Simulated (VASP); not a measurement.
The system is Ca2SeO.

```
O Se Ca
1.0
     1.88463    1.08809    6.29203
    -1.88463    1.08809    6.29203
     0.00000   -2.17618    6.29203
O Se Ca
1 1 2
Direct
  0.00000 0.00000 0.00000
  0.50000 0.50000 0.50000
  0.26397 0.26397 0.26397
  0.73603 0.73603 0.73603
```

Base run:

```yaml
Program: VASP 6.6.1
Functional: PBE
Potentials_or_basis: VASP PAW PBE potentials, release 64 (O, Se, Ca_sv)
Cutoff: 600 eV
k_mesh: 6 × 6 × 6
Occupations: gaussian, width 0.01 eV
Spin: no spin polarisation
```

Its results: band gap on the k mesh 1.68 eV (least direct gap 2.21 eV); pressure 1.5 GPa; largest force 0.024 eV/Å.

Question: The run is repeated on the same cell with these changes: functional from PBE to r2SCAN; cutoff from 600 eV to 660 eV; k mesh from 6 × 6 × 6 to 2 × 2 × 2. What comes out?

Answer: Band gap on the k mesh 2.02 eV (least direct gap 2.69 eV); pressure 2.2 GPa; largest force 0.107 eV/Å.

Several settings changed at once.

Caveats: some runs use coarse meshes; the PAW data sets were made with another functional, which shifts forces and pressure a little (at least some runs).

A k mesh can miss the band edges.

Wall time of the runs with 4 atoms in the input: PBE single point, 3.6 min on one MPI rank of Intel Xeon (Emerald Rapids); r2SCAN single point, 5.2 min on one MPI rank of Intel Xeon 8481C. Launch command: `mpirun -np 1 vasp_std > vasp.out`. This isn't a like-for-like benchmark. The hosts were shared with other jobs, which can slow a run.
